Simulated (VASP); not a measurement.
PC3, 4 atoms in the cell. It takes space group Pm-3m (No. 221, cubic). The conventional cell has a = 3.258 Å, b = 3.258 Å, c = 3.258 Å, α = 90.00°, β = 90.00°, γ = 90.00°. Within 3.0 Å of P (site symmetry m-3m) lie 12 C at 2.30 Å. C (site symmetry 4/mmm) has 4 P at 2.30 Å and 8 C at 2.30 Å within 3.0 Å. 

| Quantity | Value |
| --- | --- |
| Program | VASP 6.6.1 |
| Task | single point |
| Functional | PBE |
| Potentials or basis | VASP PAW PBE potentials, release 64 (P, C) |
| Cutoff | 600 eV |
| k mesh | 14 × 14 × 14 |
| Occupations | gaussian, width 0.1 eV |
| Spin | no spin polarisation |
| Dipole correction | no |
| Further INCAR settings | ALGO = Normal; EDIFF = 1e-06; NBANDS = 16 |

Potentials or basis: VASP PAW PBE potentials, release 64 (P, C).

Run with:

```bash
$ cat potpaw_PBE.64/P/POTCAR potpaw_PBE.64/C/POTCAR > POTCAR
$ mpirun -np 1 vasp_std > vasp.out
```

Hardware: 1 thread of Intel Xeon 8481C (shared host).

How long does it take, and how much memory?

Run time: 33 s on 1 thread of Intel Xeon 8481C, on a shared host, peak memory 0.2 GiB. Counts: scf iterations 11, k points 120.
